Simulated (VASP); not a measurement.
Si4HCl, 24 atoms in the cell. The cell holds a slab with vacuum, 24 atoms: a = 7.679 Å, b = 7.679 Å, c = 19.579 Å, α = 90.00°, β = 90.00°, γ = 60.00°. 

```yaml
Program: VASP 6.6.1
Task: single point
Functional: r2SCAN
Potentials_or_basis: VASP PAW PBE potentials, release 64 (H, Si, Cl)
Cutoff: 440 eV
k_mesh: 2 × 2 × 1
Occupations: fermi-dirac, width 0.02 eV
Spin: no spin polarisation
Dipole_correction: no
Further_INCAR_settings: ALGO = Normal; EDIFF = 1e-06; NBANDS = 66
```

Potentials or basis: VASP PAW PBE potentials, release 64 (H, Si, Cl).

The run is started by

```bash
$ cat potpaw_PBE.64/H/POTCAR potpaw_PBE.64/Si/POTCAR potpaw_PBE.64/Cl/POTCAR > POTCAR
$ cp INCAR.step1 INCAR
$ mpirun -np 1 vasp_std > vasp.out
$ cp INCAR.step2 INCAR
$ mpirun -np 1 vasp_std > vasp.out
```

Hardware: 1 thread of Oxide Virtual Turin-like Processor (shared host).

Q: How long does it take, and how much memory?

A: Run time: 55 min on 1 thread of Oxide Virtual Turin-like Processor, on a shared host, peak memory 0.98 GiB. Counts: k points 4.
